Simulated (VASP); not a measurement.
A run of VASP 6.6.1 is set up as follows.

POSCAR

```
NaCl
1.0
    0.0000000000      2.8035392669      2.8035392669
    2.8035392669      0.0000000000      2.8035392669
    2.8035392669      2.8035392669      0.0000000000
Na Cl
1 1
Direct
    0.0000000000      0.0000000000      0.0000000000
    0.5000000000      0.5000000000      0.5000000000
```

Contents of INCAR.step1:

```
PREC = Accurate ; ENCUT = 550
ISMEAR = 0 ; SIGMA = 0.02
LREAL = False ; LASPH = True
NELM = 120 ; NBANDS = 14
GGA = PE ; ALGO = Normal
EDIFF = 1E-5 ; LWAVE = True
LCHARG = False ; GGA_COMPAT = False
```

INCAR.step2

```
PREC = Accurate ; ENCUT = 550
EDIFF = 1E-6 ; ISMEAR = 0
SIGMA = 0.02 ; LREAL = False
LASPH = True ; NELM = 120
ALGO = Normal ; ISIF = 2
LWAVE = False ; LCHARG = False
METAGGA = R2SCAN ; LMIXTAU = True
NBANDS = 14 ; ISTART = 1
GGA_COMPAT = False
```

KPOINTS

```
Automatic mesh
0
Gamma
  12 12 12
```

Potentials or basis: VASP PAW PBE potentials, release 64 (Na_pv, Cl).

Launch:

```sh
$ cat potpaw_PBE.64/Na_pv/POTCAR potpaw_PBE.64/Cl/POTCAR > POTCAR
$ cp INCAR.step1 INCAR
$ mpirun -np 1 vasp_std > vasp.out
$ cp INCAR.step2 INCAR
$ mpirun -np 1 vasp_std > vasp.out
```

**Question.** Predict the pressure.

**Answer.** -0.2 GPa.

**Question.** Predict the band gap on the k mesh.

**Answer.** 5.99 eV.

Caveat: the PAW data sets were made with another functional, which shifts forces and pressure a little. A k mesh can miss the band edges.

The r2SCAN single point behind this (2 atoms in its input) took 2.4 min of wall time on one MPI rank of Intel Xeon 8481C. The host was shared, so the time is rough.
